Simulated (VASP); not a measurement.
# SiC5: relaxation of cell and atoms with PBE

SiC5:

```
Si C
1.0
     4.70000    0.00000    0.00000
    -2.35000    4.07032    0.00000
     0.00000    0.00000    3.60000
Si C
1 5
Direct
  0.00000 0.00000 0.00000
  0.37000 0.00000 0.00000
  0.33333 0.66667 0.00000
  0.66667 0.33333 0.00000
  0.63000 0.63000 0.00000
  0.00000 0.37000 0.00000
```

```json
{
 "Program": "VASP 6.6.1",
 "Task": "relaxation of cell and atoms",
 "Functional": "PBE",
 "Potentials or basis": "VASP PAW PBE potentials, release 64 (Si, C)",
 "Cutoff": "600 eV",
 "k mesh": "4 × 4 × 5",
 "Occupations": "gaussian, width 0.2 eV",
 "Spin": "no spin polarisation",
 "Dipole correction": "no",
 "Further INCAR settings": "ALGO = Normal; EDIFF = 1e-07; IBRION = 2; EDIFFG = -0.08; NSW = 36; ISIF = 3"
}
```

| Property | Result |
| --- | --- |
| Relaxed volume | 13.12 Å³/atom |
| Relaxed cell | a = 4.652 Å, b = 4.652 Å, c = 4.202 Å, α = 90.00°, β = 90.00°, γ = 120.00° |
| Space group after relaxing (to 0.1 Å) | P-62m (No. 189) |
| Energy gained by relaxing | 42.5 meV/atom |
| Ionic steps | 13 |
| Pressure after relaxing | -0.1 GPa |
| Largest force after relaxing | 0.022 eV/Å |
| Band gap on the k mesh | zero (bands 12 and 13 overlap by 0.37 eV) |

Forces on the atoms (eV/Å):
```
Si   0.000  0.000  0.000
C   -0.022  0.000  0.000
C    0.000  0.000  0.000
C    0.000  0.000  0.000
C    0.011  0.019  0.000
C    0.011 -0.019  0.000
```

Stress tensor (GPa, compression positive):
```
-0.09  0.00  0.00
 0.00 -0.09  0.00
 0.00  0.00  0.02
```

The path:
```tsv
step	energy change (eV)	largest force (eV/Å)	pressure (GPa)	volume (Å³)
1	0.0000	2.0197	-4.79	68.87
2	0.1287	2.1840	14.42	65.47
3	-0.1833	0.2405	2.48	67.37
4	-0.1834	0.1949	2.68	67.33
5	-0.1864	0.3322	-1.65	68.84
6	-0.1921	0.1033	0.25	68.16
7	-0.2019	0.1042	0.28	68.80
8	-0.2244	0.1038	0.41	70.71
9	-0.2473	0.0940	0.77	74.53
10	-0.2456	0.0606	1.47	82.12
11	-0.2528	0.0799	1.13	78.02
12	-0.2295	0.1688	-3.98	81.38
13	-0.2548	0.0216	-0.05	78.75
```

Final structure:
```
Si C
1.0
     4.65208    0.00000    0.00000
    -2.32604    4.02882    0.00000
     0.00000    0.00000    4.20171
Si C
1 5
Direct
  0.00000 0.00000 0.00000
  0.37987 0.00000 0.00000
  0.33333 0.66667 0.00000
  0.66667 0.33333 0.00000
  0.62013 0.62013 0.00000
  0.00000 0.37987 0.00000
```

Levels at points of the mesh, in eV from the Fermi level:
```csv
k point,band 8,band 9,band 10,band 11,band 12,band 13,band 14,band 15,band 16
"(0.00, 0.00, 0.00)",-5.91,-2.28,-2.28,-0.07,0.18,0.18,2.62,2.75,7.25
"(0.50, 0.00, 0.00)",-4.57,-4.27,-3.60,-3.30,-0.98,2.22,3.45,5.33,6.00
```

Run time: 3.5 min on 1 thread of Intel(R) Xeon(R) Processor (Emerald Rapids) (shared host), peak memory 0.21 GiB.

Caveat: the k points lie up to 0.39 Å⁻¹ apart in the final cell; semilocal functionals underestimate gaps, and a narrow one can read as zero; a cell axis changed by over 15 % at a fixed basis, so the end point is rough.
